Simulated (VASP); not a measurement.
# Ni (Fd-3m) in VASP: notebook

Ni is run at these levels: PBE; tasks: single point.

Everything below comes from runs of VASP 6.6.1. Logs are shortened: lines on timing, memory, paths and dates and some standing lists are left out, and cuts for length are marked.

### Step 1. The cell of the first run

The structure is cubic, space group Fd-3m (No. 227). The conventional cell has a = 4.557 Å, b = 4.557 Å, c = 4.557 Å, α = 90.00°, β = 90.00°, γ = 90.00°. Within 2.6 Å of Ni (site symmetry -43m) lie 4 Ni at 1.97 Å.

This isn't the form of Ni at room conditions, which is fcc.

### Step 2. Single point, PBE, collinear spin, ferromagnetic start

Input file INCAR:

```
ALGO     = Normal         # electronic algorithm
EDIFF    = 1E-6           # SCF threshold, eV
ENCUT    = 520            # plane-wave cutoff, eV
GGA      = PE             # functional
ISIF     = 2              # what is computed and relaxed
ISMEAR   = -1             # smearing method
ISPIN    = 2              # spin polarisation
LASPH    = T              # aspherical terms in the spheres
LCHARG   = T              # write CHGCAR
LELF     = T              # ELF
LMAXMIX  = 4              # l up to which the mixer works
LORBIT   = 11             # projections on sites
LREAL    = F              # projectors in reciprocal space
LVHAR    = T            
LWAVE    = F              # write WAVECAR
MAGMOM   = 1 1            # initial moments
NBANDS   = 21             # bands
NELM     = 150            # most SCF steps
PREC     = Accurate       # precision mode
SIGMA    = 0.08           # smearing width, eV
```

Input file KPOINTS:

```
k-points
0
Gamma
  15 15 15
```

Input file POSCAR:

```
Ni
1.0
    0.0000000000      2.2784298373      2.2784298373
    2.2784298373      0.0000000000      2.2784298373
    2.2784298373      2.2784298373      0.0000000000
Ni
2
Direct
   -0.1250000000     -0.1250000000     -0.1250000000
    0.1250000000      0.1250000000      0.1250000000
```

Potentials or basis: VASP PAW PBE potentials, release 64 (Ni).

Launch:

```console
cat potpaw_PBE.64/Ni/POTCAR > POTCAR
mpirun -np 1 vasp_std > vasp.out
```

OUTCAR:

```text
EDIFF = 1E-6
   ENCUT = 520
   GGA = PE
   ISIF = 2
   ISMEAR = -1
   ISPIN = 2
   LASPH = T
   LORBIT = 11
   LREAL = F
   NELM = 150
   PREC = Accurate

 ion  position               nearest neighbor table
   1  0.875  0.875  0.875-   2 1.97   2 1.97   2 1.97   2 1.97
   2  0.125  0.125  0.125-   1 1.97   1 1.97   1 1.97   1 1.97

  LATTYP: Found a face centered cubic cell.
 ALAT       =     4.5568596746

  Lattice vectors:

 A1 = (   0.0000000000,   2.2784298373,   2.2784298373)
 A2 = (   2.2784298373,   0.0000000000,   2.2784298373)
 A3 = (   2.2784298373,   2.2784298373,   0.0000000000)

Analysis of symmetry for initial positions (statically):
=====================================================================
 Subroutine PRICEL returns:
 Original cell was already a primitive cell.

 Routine SETGRP: Setting up the symmetry group for a
 face centered cubic supercell.

 Subroutine GETGRP returns: Found 48 space group operations
 (whereof 12 operations were pure point group operations)
 out of a pool of 48 trial point group operations.

The static configuration has the point symmetry D_3d.
 The point group associated with its full space group is O_h .

Analysis of symmetry for dynamics (positions and initial velocities):
=====================================================================
 Subroutine PRICEL returns:
 Original cell was already a primitive cell.

 Routine SETGRP: Setting up the symmetry group for a
 face centered cubic supercell.

 Subroutine GETGRP returns: Found 48 space group operations
 (whereof 12 operations were pure point group operations)
 out of a pool of 48 trial point group operations.

The dynamic configuration has the point symmetry D_3d.
 The point group associated with its full space group is O_h .

Analysis of structural, dynamic, and magnetic symmetry:
=====================================================================
 Subroutine PRICEL returns:
 Original cell was already a primitive cell.

 Routine SETGRP: Setting up the symmetry group for a
 face centered cubic supercell.

 Subroutine GETGRP returns: Found 48 space group operations
 (whereof 12 operations were pure point group operations)
 out of a pool of 48 trial point group operations.

The overall configuration has the point symmetry D_3d.
 The point group associated with its full space group is O_h .

 Subroutine INISYM returns: Found 48 space group operations
 (whereof 12 operations are pure point group operations),
 and found     1 'primitive' translations

----------------------------------------------------------------------------------------

                                     Primitive cell

  volume of cell :      23.6558

  direct lattice vectors                    reciprocal lattice vectors
     0.000000000  2.278429837  2.278429837    -0.219449373  0.219449373  0.219449373
     2.278429837  0.000000000  2.278429837     0.219449373 -0.219449373  0.219449373
     2.278429837  2.278429837  0.000000000     0.219449373  0.219449373 -0.219449373

  length of vectors
     3.222186377  3.222186377  3.222186377     0.380097464  0.380097464  0.380097464

  position of ions in fractional coordinates (direct lattice)
     0.875000000  0.875000000  0.875000000
     0.125000000  0.125000000  0.125000000

  ion indices of the primitive-cell ions
   primitive index   ion index
                 1           1
                 2           2

----------------------------------------------------------------------------------------

 KPOINTS: k-points

Automatic generation of k-mesh.
 Grid dimensions read from file:
 generate k-points for:   15   15   15

 Generating k-lattice:

  Cartesian coordinates                     Fractional coordinates (reciprocal lattice)
    -0.014629958  0.014629958  0.014629958     0.066666667  0.000000000  0.000000000
     0.014629958 -0.014629958  0.014629958     0.000000000  0.066666667  0.000000000
     0.014629958  0.014629958 -0.014629958     0.000000000  0.000000000  0.066666667

  Length of vectors
     0.025339831  0.025339831  0.025339831

  Shift w.r.t. Gamma in fractional coordinates (k-lattice)
     0.000000000  0.000000000  0.000000000

 Subroutine IBZKPT returns following result:
 ===========================================

 Found    120 irreducible k-points:

 Following reciprocal coordinates:
            Coordinates               Weight
  0.000000  0.000000  0.000000      1.000000
  0.066667  0.000000  0.000000      8.000000
  0.133333  0.000000  0.000000      8.000000
  0.200000  0.000000  0.000000      8.000000
  0.266667  0.000000  0.000000      8.000000
  0.333333  0.000000  0.000000      8.000000
[... 16 lines left out ...]
  0.133333  0.133333  0.000000      6.000000
  0.200000  0.133333  0.000000     24.000000
 [... further k-points ...]
   k-points           NKPTS =    120   k-points in BZ     NKDIM =    120   number of bands    NBANDS=     21
   number of dos      NEDOS =    301   number of ions     NIONS =      2
   total plane-waves  NPLWV =  13824
   dimension x,y,z NGX =    24 NGY =   24 NGZ =   24
   dimension x,y,z NGXF=    48 NGYF=   48 NGZF=   48
   ions per type =               2
   NGX,Y,Z   is equivalent  to a cutoff of  12.38, 12.38, 12.38 a.u.
   NGXF,Y,Z  is equivalent  to a cutoff of  24.77, 24.77, 24.77 a.u.
 SYSTEM =  unknown system
   PREC   = accura    normal or accurate (medium, high low for compatibility)
   ISTART =      0    job   : 0-new  1-cont  2-samecut
   ICHARG =      2    charge: 1-file 2-atom 10-const
   ISPIN  =      2    spin polarized calculation?
   LNONCOLLINEAR =      F non collinear calculations
   LSORBIT =      F    spin-orbit coupling
   LASPH  =      T    aspherical Exc in radial PAW
   ENCUT  =  520.0 eV  38.22 Ry    6.18 a.u.   5.99  5.99  5.99*2*pi/ulx,y,z
   NELM   =    150;   NELMIN=  2; NELMDL= -5     # of ELM steps
   EDIFF  = 0.1E-05   stopping-criterion for ELM
   LREAL  =      F    real-space projection
   EDIFFG = 0.1E-04   stopping-criterion for IOM
   NSW    =      0    number of steps for IOM
   IBRION =     -1    ionic relax: 0-MD 1-quasi-New 2-CG
   NFREE  =      0    steps in history (QN), initial steepest desc. (CG)
   ISIF   =      2    stress and relaxation
   ISYM   =      2    0-nonsym 1-usesym 2-fastsym
   POTIM  = 0.5000    time-step for ionic-motion
   TEBEG  =    0.0;   TEEND  =   0.0 temperature during run
   PSTRESS=    0.0 pullay stress
   NELECT =      20.0000    total number of electrons
   NUPDOWN=      -1.0000    fix difference up-down
   EMIN   =  10.00;   EMAX   =-10.00  energy-range for DOS
   EFERMI =   0.00;   METHOD = LEGACY
   ISMEAR =    -1;   SIGMA  =   0.08  broadening in eV -4-tet -1-fermi 0-gaus
   EFERMI_NEDOS =   21; number of points for ismear=-14 and -15
   IALGO  =     38    algorithm
   IMIX   =      4    mixing-type and parameters
     AMIX     =   0.40;   BMIX     =  1.00
     AMIX_MAG =   1.60;   BMIX_MAG =  1.00
  volume/ion in A,a.u.               =      11.83        79.82
  Fermi-wavevector in a.u.,A,eV,Ry     =   1.548006  2.925306 32.603928  2.396321
  Thomas-Fermi vector in A             =   2.653018
   LORBIT       =     11    0 simple, 1 ext, 2 COOP (PROOUT), +10 PAW based schemes
   GGA     = PE    functional components
   LHFCALC =     F    Hartree Fock is set to
   AEXX    =    0.0000 exact exchange contribution
   IVDW    =     0    specifies the selected vdW correction
   LEPSILON=     F    determine dielectric tensor
   LRPA    =     F    only Hartree local field effects (RPA)
 spin polarized calculation
  energy-cutoff  :      520.00
  volume of cell :       23.66
 maximum number of plane-waves:       650
   NGX = 11   NGY = 11   NGZ = 11

 number of electron      19.9999983 magnetization       1.5203232

 Free energy of the ion-electron system (eV)
  ---------------------------------------------------
  ext. energy  EPLUGINS =         0.00000000
  ---------------------------------------------------
  free energy    TOTEN  =        -7.15159174 eV

  energy without entropy =       -7.10241330  energy(sigma->0) =       -7.12700252

 E-fermi :   8.6289     XC(G=0): -12.4703

 val. band max:        8.6268733216   @ k =  -0.4667   0.1333   0.0667
 cond. band min:       8.6310021360   @ k =  -0.4667   0.0667   0.0000
 fundamental gap:      0.0041288145
 Fermi energy:         8.6289039939

 spin component 1

 k-point     1 :       0.0000    0.0000    0.0000
  band No.  band energies     occupation
      1       0.1061      1.00000
      2       4.0257      1.00000
      3       4.0257      1.00000
      4       4.2895      1.00000
      5       4.2895      1.00000
      6       4.2895      1.00000
[... 13 lines left out ...]
     20      28.6944      0.00000
     21      28.6944      0.00000
[... 529 lines left out ...]
 k-point    24 :       0.2000    0.1333    0.0000
  band No.  band energies     occupation
      1       1.0165      1.00000
      2       3.5297      1.00000
      3       4.2032      1.00000
      4       4.3355      1.00000
      5       4.4182      1.00000
      6       4.8825      1.00000
[... 13 lines left out ...]
     20      29.5346      0.00000
     21      30.8323      0.00000

 [... further k-points ...]

 spin component 2

 k-point     1 :       0.0000    0.0000    0.0000
  band No.  band energies     occupation
      1       0.1359      1.00000
      2       4.7338      1.00000
      3       4.7338      1.00000
      4       4.9913      1.00000
      5       4.9913      1.00000
      6       4.9913      1.00000
[... 13 lines left out ...]
     20      28.7537      0.00000
     21      28.7537      0.00000
[... 529 lines left out ...]
 k-point    24 :       0.2000    0.1333    0.0000
  band No.  band energies     occupation
      1       1.0500      1.00000
      2       4.1980      1.00000
      3       4.9170      1.00000
      4       5.0534      1.00000
      5       5.1442      1.00000
      6       5.6056      1.00000
[... 13 lines left out ...]
     20      29.6874      0.00000
     21      30.9275      0.00000

 [... further k-points ...]

------------------------ aborting loop because EDIFF is reached ----------------------------------------

  FORCE on cell =-STRESS in cart. coord.  units (eV):
  Direction    XX          YY          ZZ          XY          YZ          ZX
  --------------------------------------------------------------------------------------
  -------------------------------------------------------------------------------------
  Total        9.7424887      9.7424887      9.7424887      0.0000000      0.0000000      0.0000000
  in kB      659.8474179    659.8474179    659.8474179      0.0000000      0.0000000      0.0000000
  external PRESSURE =     659.8474179 kB  Pullay stress =       0.0000000 kB

 VOLUME and BASIS-vectors are now :
 -----------------------------------------------------------------------------
  energy-cutoff  :      520.00
  volume of cell :       23.66
      direct lattice vectors                 reciprocal lattice vectors
     0.000000000  2.278429837  2.278429837    -0.219449373  0.219449373  0.219449373
     2.278429837  0.000000000  2.278429837     0.219449373 -0.219449373  0.219449373
     2.278429837  2.278429837  0.000000000     0.219449373  0.219449373 -0.219449373

 POSITION                                       TOTAL-FORCE (eV/Angst)
 -----------------------------------------------------------------------------------
      3.98725      3.98725      3.98725         0.000000      0.000000      0.000000
      0.56961      0.56961      0.56961        -0.000000     -0.000000     -0.000000
 -----------------------------------------------------------------------------------
    total drift:                                0.000000      0.000000      0.000000

  FREE ENERGIE OF THE ION-ELECTRON SYSTEM (eV)
  ---------------------------------------------------
  free  energy   TOTEN  =        -7.1515917442 eV

  energy  without entropy=       -7.1024132966  energy(sigma->0) =       -7.12700252

 total charge

# of ion       s       p       d       tot
------------------------------------------
    1        0.668   0.586   8.523   9.776
    2        0.668   0.586   8.523   9.776
--------------------------------------------------
tot          1.336   1.171  17.046  19.553

 magnetization (x)

# of ion       s       p       d       tot
------------------------------------------
    1       -0.015  -0.013   0.765   0.737
    2       -0.015  -0.013   0.765   0.737
--------------------------------------------------
tot         -0.029  -0.026   1.530   1.475
```

It took 81 s on 1 thread of Intel Xeon Platinum 8488C (Sapphire Rapids), shared host; peak memory 0.2 GiB.

Results:

- Free energy: -7.1516 eV
- Pressure: 66.0 GPa
- Net moment: 1.52 μB per cell
- Site moments: Ni +0.74 μB
- Valence electrons inside the program's atomic spheres: Ni 9.78

Caveat: the cell stands under pressure.

### Step 3. Single point, PBE, collinear spin, ferromagnetic start

Edit INCAR of step 2 so:

```diff
@@ -1,3 +1,3 @@
 ALGO     = Normal         # electronic algorithm
-EDIFF    = 1E-6           # SCF threshold, eV
+EDIFF    = 1E-7           # SCF threshold, eV
 ENCUT    = 520            # plane-wave cutoff, eV
```

KPOINTS is that of step 2.

Input file POSCAR:

```
Ni
1.0
    0.0000000000      2.2788334249      2.2788334249
    2.2788334249      0.0000000000      2.2788334249
    2.2788334249      2.2788334249      0.0000000000
Ni
2
Direct
   -0.1250000000     -0.1250000000     -0.1250000000
    0.1250000000      0.1250000000      0.1250000000
```

Potentials or basis: VASP PAW PBE potentials, release 64 (Ni).

Launch:

```console
cat potpaw_PBE.64/Ni/POTCAR > POTCAR
mpirun -np 1 vasp_std > vasp.out
```

OUTCAR:

```text
EDIFF = 1E-7
   ENCUT = 520
   GGA = PE
   ISIF = 2
   ISMEAR = -1
   ISPIN = 2
   LASPH = T
   LORBIT = 11
   LREAL = F
   NELM = 150
   PREC = Accurate

 ion  position               nearest neighbor table
   1  0.875  0.875  0.875-   2 1.97   2 1.97   2 1.97   2 1.97
   2  0.125  0.125  0.125-   1 1.97   1 1.97   1 1.97   1 1.97

  LATTYP: Found a face centered cubic cell.
 ALAT       =     4.5576668498

  Lattice vectors:

 A1 = (   0.0000000000,   2.2788334249,   2.2788334249)
 A2 = (   2.2788334249,   0.0000000000,   2.2788334249)
 A3 = (   2.2788334249,   2.2788334249,   0.0000000000)

Analysis of symmetry for initial positions (statically):
=====================================================================
 Subroutine PRICEL returns:
 Original cell was already a primitive cell.

 Routine SETGRP: Setting up the symmetry group for a
 face centered cubic supercell.

 Subroutine GETGRP returns: Found 48 space group operations
 (whereof 12 operations were pure point group operations)
[... 775 lines left out ...]
      5       4.9862      1.00000
      6       4.9862      1.00000
[... 565 lines left out ...]
     20      29.6721      0.00000
     21      30.9131      0.00000

 [... further k-points ...]

------------------------ aborting loop because EDIFF is reached ----------------------------------------

  FORCE on cell =-STRESS in cart. coord.  units (eV):
  Direction    XX          YY          ZZ          XY          YZ          ZX
  --------------------------------------------------------------------------------------
  -------------------------------------------------------------------------------------
  Total        9.7179561      9.7179561      9.7179561     -0.0000000      0.0000000      0.0000000
  in kB      657.8362129    657.8362129    657.8362129     -0.0000000      0.0000000      0.0000000
  external PRESSURE =     657.8362129 kB  Pullay stress =       0.0000000 kB

 VOLUME and BASIS-vectors are now :
 -----------------------------------------------------------------------------
  energy-cutoff  :      520.00
  volume of cell :       23.67
      direct lattice vectors                 reciprocal lattice vectors
     0.000000000  2.278833425  2.278833425    -0.219410508  0.219410508  0.219410508
     2.278833425  0.000000000  2.278833425     0.219410508 -0.219410508  0.219410508
     2.278833425  2.278833425  0.000000000     0.219410508  0.219410508 -0.219410508

 POSITION                                       TOTAL-FORCE (eV/Angst)
 -----------------------------------------------------------------------------------
      3.98796      3.98796      3.98796        -0.000000     -0.000000     -0.000000
      0.56971      0.56971      0.56971         0.000000      0.000000      0.000000
 -----------------------------------------------------------------------------------
    total drift:                                0.000000      0.000000      0.000000

  FREE ENERGIE OF THE ION-ELECTRON SYSTEM (eV)
  ---------------------------------------------------
  free  energy   TOTEN  =        -7.1567614980 eV

  energy  without entropy=       -7.1075551594  energy(sigma->0) =       -7.13215833

 total charge

# of ion       s       p       d       tot
------------------------------------------
    1        0.668   0.585   8.523   9.775
    2        0.668   0.585   8.523   9.775
--------------------------------------------------
tot          1.335   1.170  17.045  19.550

 magnetization (x)

# of ion       s       p       d       tot
------------------------------------------
    1       -0.015  -0.013   0.765   0.738
    2       -0.015  -0.013   0.765   0.738
--------------------------------------------------
tot         -0.029  -0.026   1.530   1.475
```

OSZICAR:

```text
N       E                     dE             d eps       ncg     rms          rms(c)
DAV:   1     0.104679345814E+03    0.10468E+03   -0.91548E+03 10648   0.137E+03
DAV:   2    -0.188324257808E+01   -0.10656E+03   -0.97981E+02 10230   0.236E+02
DAV:   3    -0.822928998582E+01   -0.63460E+01   -0.61519E+01 11561   0.662E+01
DAV:   4    -0.830832673098E+01   -0.79037E-01   -0.78993E-01 11322   0.706E+00
DAV:   5    -0.831037321393E+01   -0.20465E-02   -0.20464E-02 11573   0.113E+00    0.149E+01
DAV:   6    -0.758098866686E+01    0.72938E+00   -0.57117E+00 11953   0.424E+01    0.839E+00
DAV:   7    -0.719768116259E+01    0.38331E+00   -0.13007E+00 12183   0.189E+01    0.441E+00
DAV:   8    -0.715878793992E+01    0.38893E-01   -0.21148E-02 14566   0.176E+00    0.168E+00
DAV:   9    -0.715671090130E+01    0.20770E-02   -0.15427E-03 14899   0.359E-01    0.306E-01
DAV:  10    -0.715673100441E+01   -0.20103E-04   -0.14664E-04 14931   0.153E-01    0.687E-02
DAV:  11    -0.715676633487E+01   -0.35330E-04   -0.45485E-05 12849   0.780E-02    0.508E-02
DAV:  12    -0.715676341173E+01    0.29231E-05   -0.64660E-06 11212   0.305E-02    0.123E-02
DAV:  13    -0.715676180159E+01    0.16101E-05   -0.10111E-06 11916   0.107E-02    0.364E-03
DAV:  14    -0.715676151882E+01    0.28277E-06   -0.47279E-08  7427   0.253E-03    0.148E-03
DAV:  15    -0.715676149797E+01    0.20851E-07   -0.79762E-09  5705   0.877E-04
   1 F= -.71567615E+01 E0= -.71321583E+01  d E =-.492063E-01  mag=     1.5203
```

stdout:

```text
POSCAR found type information on POSCAR Ni
 POSCAR found :  1 types and       2 ions
 scaLAPACK will be used
 LDA part: xc-table for (Slater+PW92), standard interpolation
 POSCAR, INCAR and KPOINTS ok, starting setup
 FFT: planning ... GRIDC
 FFT: planning ... GRID_SOFT
 FFT: planning ... GRID
 WAVECAR not read
 entering main loop
```

It took 88 s on 1 thread of Intel Xeon Platinum 8488C (Sapphire Rapids), shared host; peak memory 0.2 GiB.

What came out:

* Free energy: -7.1568 eV
* Pressure: 65.8 GPa
* Net moment: 1.52 μB per cell
* Site moments: Ni +0.74 μB
* Valence electrons inside the program's atomic spheres: Ni 9.78

Caveat: the cell stands under pressure.
